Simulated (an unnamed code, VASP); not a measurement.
# BaTiO3: VASP beside the unnamed code

Contents of INCAR:

```
PREC = Accurate
ENCUT = 1340
EDIFF = 1E-6
ISMEAR = -1
SIGMA = 0.05
LREAL = False
LASPH = True
NELM = 120
ALGO = Normal
ISIF = 2
LWAVE = False
LCHARG = False
GGA = RE
IVDW = 13
NBANDS = 28
GGA_COMPAT = False
```

Contents of KPOINTS:

```
regular mesh
0
Gamma
  7 7 7
```

The input POSCAR:

```
BaTiO3
1.0
    4.0782473671      0.0000000000      0.0000000000
    0.0000000000      4.0782473671      0.0000000000
    0.0000000000      0.0000000000      4.0968043205
Ba Ti O
1 1 3
Direct
    0.0000000000      0.0000000000      0.0000000000
    0.5000000000      0.5000000000      0.4900000000
    0.0000000000      0.5000000000      0.5170000000
    0.5000000000      0.0000000000      0.5170000000
    0.5000000000      0.5000000000      0.0190000000
```

Contents of input.yaml:

```yaml
crystal:
  lattice:
    - [4.0782473671, 0.0, 0.0]
    - [0.0, 4.0782473671, 0.0]
    - [0.0, 0.0, 4.0968043205]
  atoms:
    - { symbol: Ba, position: [0.0, 0.0, 0.0] }
    - { symbol: Ti, position: [0.5, 0.5, 0.49] }
    - { symbol: O, position: [0.0, 0.5, 0.517] }
    - { symbol: O, position: [0.5, 0.0, 0.517] }
    - { symbol: O, position: [0.5, 0.5, 0.019] }
hamiltonian:
  xc: revpbe
  pseudopotentials: { kind: paw }
  dispersion: d4
kpoints:
  mp_grid: { grid: [7, 7, 7] }
scf:
  occupations: { method: fermi_dirac, width: 0.05 }
output:
  forces: true
  stress: true
  eigenvalues: true
  write_density: true
  write_potential: true
  elf: true
  volumetric_format: npy
```

Alike in both runs: task single point; functional revPBE; dispersion D4; k mesh 7 × 7 × 7; occupations fermi-dirac, width 0.05 eV; no spin polarisation.

|  | VASP | unnamed code |
| --- | --- | --- |
| version | VASP 6.6.1 | unnamed code |
| potentials or method | VASP PAW PBE potentials, release 64 (Ba_sv, Ti_sv, O_h) | unnamed-code PAW |
| plane-wave cutoff (eV) | 1340 | 420 |
| valence electrons in the cell | 40 | 40 |

```csv
,VASP,unnamed code,unnamed code less VASP
gap on the k mesh at the Fermi level (eV),1.77,1.82,+0.050
least direct gap on the mesh (eV),2.01,2.03,+0.021
pressure (GPa),-6.8,-8.1,-1.26
"traceless stress, the component that is largest in VASP (GPa)",0.45,0.46,+0.005
rms of the force components (eV/Å),0.207,0.209,+0.0028
```

VASP's potentials were made for PBE, not for revPBE. Atom by atom the forces differ by 0.009 eV/Å (rms over components).

Spin-orbit coupling is off throughout. Noted on the unnamed code's run: odd divisions of the mesh miss points on the zone boundary, where band edges often lie, so the gap on the mesh can be too wide.

Run times:

- unnamed code: 3.3 s of wall time on 2 threads of an Intel Xeon Platinum 8488C (Sapphire Rapids), started by `dft run input.yaml --threads 2 --pin off --max-ram 5120MiB --backend cpu --events-out ev --progress --plain --runs-dir out`.

Each run was timed once on a host shared with other jobs, which can slow it. A time includes anything else that the run computed. The unnamed code was a development build. These times show the scale of the cost.
